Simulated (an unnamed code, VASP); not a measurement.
HC20: VASP beside the unnamed code

INCAR

```
PREC = Accurate ; ENCUT = 520
EDIFF = 1E-6 ; ISMEAR = 0
SIGMA = 0.1 ; LREAL = Auto
LASPH = True ; NELM = 100
ALGO = Normal ; ISIF = 2
LWAVE = False ; LCHARG = False
LDIPOL = True ; IDIPOL = 3
DIPOL = 0.5 0.5 0.303 ; GGA = PE
IVDW = 12 ; NBANDS = 56
```

Contents of KPOINTS:

```
Automatic mesh
0
Gamma
  6 4 1
```

Contents of POSCAR:

```
HC20
1.0
    4.9292027291      0.0000000000      0.0000000000
    0.0000000000      6.8054113579      0.0000000000
    0.0000000000      0.0000000000     22.2346643469
C H
20 1
Direct
    0.3122885183      0.2500141188      0.1798992752
    0.8122885183      0.2500141188      0.1798992752
    0.0622635010      0.2500141188      0.2119095571
    0.5622635010      0.2500141188      0.2119095571
    0.1871989222      0.7499858812      0.2279080302
    0.6871989222      0.7499858812      0.2279080302
    0.4371739048      0.7499858812      0.2599183120
    0.9371739048      0.7499858812      0.2599183120
    0.0621093260      0.2500141188      0.2759167852
    0.5621093260      0.2500141188      0.2759167852
    0.3120409925      0.2500133946      0.3071026518
    0.8120409925      0.2500133946      0.3071026518
    0.4371093881      0.7499905632      0.3309339292
    0.9371093881      0.7499905632      0.3309339292
    0.1866551682      0.7499900467      0.3565506911
    0.6866551682      0.7499900467      0.3565506911
    0.3119519864      0.2500147752      0.3740490919
    0.8119519864      0.2500147752      0.3740490919
    0.0621664184      0.2500173699      0.4018349100
    0.5621664184      0.2500173699      0.4018349100
    0.0621664184      0.4166840366      0.5142719570
```

Input for the unnamed code:

```yaml
crystal:
  lattice:
    - [4.9292027291, 0.0, 0.0]
    - [0.0, 6.8054113579, 0.0]
    - [0.0, 0.0, 22.2346643469]
  atoms:
    - { symbol: C, position: [0.3122885183, 0.2500141188, 0.1798992752] }
    - { symbol: C, position: [0.8122885183, 0.2500141188, 0.1798992752] }
    - { symbol: C, position: [0.062263501, 0.2500141188, 0.2119095571] }
    - { symbol: C, position: [0.562263501, 0.2500141188, 0.2119095571] }
    - { symbol: C, position: [0.1871989222, 0.7499858812, 0.2279080302] }
    - { symbol: C, position: [0.6871989222, 0.7499858812, 0.2279080302] }
    - { symbol: C, position: [0.4371739048, 0.7499858812, 0.259918312] }
    - { symbol: C, position: [0.9371739048, 0.7499858812, 0.259918312] }
    - { symbol: C, position: [0.062109326, 0.2500141188, 0.2759167852] }
    - { symbol: C, position: [0.562109326, 0.2500141188, 0.2759167852] }
    - { symbol: C, position: [0.3120409925, 0.2500133946, 0.3071026518] }
    - { symbol: C, position: [0.8120409925, 0.2500133946, 0.3071026518] }
    - { symbol: C, position: [0.4371093881, 0.7499905632, 0.3309339292] }
    - { symbol: C, position: [0.9371093881, 0.7499905632, 0.3309339292] }
    - { symbol: C, position: [0.1866551682, 0.7499900467, 0.3565506911] }
    - { symbol: C, position: [0.6866551682, 0.7499900467, 0.3565506911] }
    - { symbol: C, position: [0.3119519864, 0.2500147752, 0.3740490919] }
    - { symbol: C, position: [0.8119519864, 0.2500147752, 0.3740490919] }
    - { symbol: C, position: [0.0621664184, 0.2500173699, 0.40183491] }
    - { symbol: C, position: [0.5621664184, 0.2500173699, 0.40183491] }
    - { symbol: H, position: [0.0621664184, 0.4166840366, 0.514271957] }
basis:
  ecutwfc: 420
kpoints:
  mp_grid: { grid: [6, 4, 1] }
hamiltonian:
  xc: pbe
  pseudopotentials: { kind: paw, paw: { folder: soft_1 } }
  dispersion: d3bj
scf:
  occupations: { method: gaussian, width: 0.1 }
output:
  forces: true
  eigenvalues: true
efield:
  axis: 3
  dipole_correction: true
  ramp_width: 0.04
```

Alike in both runs: task single point; functional PBE; dispersion D3(BJ); k mesh 6 × 4 × 1; occupations gaussian, width 0.1 eV; no spin polarisation.

```csv
,VASP,unnamed code
version,VASP 6.6.1,unnamed code
potentials or method,"VASP PAW PBE potentials, release 64 (C, H)","scalar-relativistic, plane waves, PAW"
plane-wave cutoff (eV),520,420
valence electrons in the cell,81,81
```

|  | VASP | unnamed code | unnamed code less VASP |
| --- | --- | --- | --- |
| gap on the k mesh at the Fermi level (eV) | none | none | - |
| rms of the force components (eV/Å) | 1.135 | 1.142 | +0.0071 |

Atom by atom the forces differ by 0.013 eV/Å (rms over components). A gap of «none» marks a metal or a gap that the smearing closes.

Time and hardware:

|  | VASP | unnamed code |
| --- | --- | --- |
| wall time | not given | 38 s |
| run on | 1 core | 4 threads |
| processor | Intel Xeon Platinum 8375C (Ice Lake) | Arm Neoverse N1 |
| launch command | `mpirun -np 1 vasp_std > vasp.out` | `dft run input.yaml --threads 4 --pin off --max-ram 12288MiB --backend cpu --events-out ev --progress --plain --runs-dir out` |

Each run was timed once on a shared host, so it is rough. A run may also have computed things that aren't shown. The unnamed code was a development build.
